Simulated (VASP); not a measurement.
Set up this calculation in VASP 6.6.1, as the native input.

```
Task                   : single point
Functional             : r2SCAN
Potentials or basis    : VASP PAW PBE potentials, release 64 (Fe, S)
Cutoff                 : 660 eV
k mesh                 : 6 × 6 × 8
Occupations            : gaussian, width 0.01 eV
Spin                   : no spin polarisation
Dipole correction      : no
Further INCAR settings : ALGO = Normal; EDIFF = 1e-06; NBANDS = 29
```

Crystal: FeS2.

```
CELL_PARAMETERS angstrom
4.43081 0.00000 0.00000
0.00000 5.40056 0.00000
0.00000 0.00000 3.37924
ATOMIC_POSITIONS crystal
Fe 0.50000 0.50000 0.50000
Fe 0.00000 0.00000 0.00000
S 0.29905 0.87784 0.50000
S 0.70095 0.12216 0.50000
S 0.20095 0.37784 0.00000
S 0.79905 0.62216 0.00000
```

The input as run:

POSCAR

```
FeS2
1.0
    4.4308093685      0.0000000000      0.0000000000
    0.0000000000      5.4005596105      0.0000000000
    0.0000000000      0.0000000000      3.3792368070
Fe S
2 4
Direct
    0.5000000000      0.5000000000      0.5000000000
    0.0000000000      0.0000000000      0.0000000000
    0.2990463062      0.8778422774      0.5000000000
    0.7009536938      0.1221577226      0.5000000000
    0.2009536938      0.3778422774      0.0000000000
    0.7990463062      0.6221577226      0.0000000000
```

INCAR.step1

```
SYSTEM = FeS2
ALGO = Normal
EDIFF = 1E-5
ENCUT = 660
GGA = PE
GGA_COMPAT = .FALSE.
ISMEAR = 0
LASPH = .TRUE.
LCHARG = .FALSE.
LREAL = .FALSE.
LWAVE = .TRUE.
NBANDS = 29
NELM = 120
PREC = Accurate
SIGMA = 0.01
```

INCAR.step2

```
SYSTEM = FeS2
ALGO = Normal
EDIFF = 1E-6
ENCUT = 660
GGA_COMPAT = .FALSE.
ISIF = 2
ISMEAR = 0
ISTART = 1
LASPH = .TRUE.
LCHARG = .TRUE.
LELF = .TRUE.
LMIXTAU = .TRUE.
LREAL = .FALSE.
LVHAR = .TRUE.
LWAVE = .FALSE.
METAGGA = R2SCAN
NBANDS = 29
NELM = 120
PREC = Accurate
SIGMA = 0.01
```

KPOINTS

```
k-points
0
G
  6 6 8
  0 0 0
```

Potentials or basis: VASP PAW PBE potentials, release 64 (Fe, S).

Launch:

```console
$ cat potpaw_PBE.64/Fe/POTCAR potpaw_PBE.64/S/POTCAR > POTCAR
$ cp INCAR.step1 INCAR
$ mpirun -np 1 vasp_std > vasp.out
$ cp INCAR.step2 INCAR
$ mpirun -np 1 vasp_std > vasp.out
```

It gave:

- Pressure: 0.0 GPa
- Largest force: 0.070 eV/Å
- Band gap on the k mesh: 1.41 eV (least direct gap 1.70 eV)

Caveat: the PAW data sets were made with another functional, which shifts forces and pressure a little.

It took 24 min on 1 thread of Oxide Virtual Turin-like Processor (shared host), peak memory 0.34 GiB.
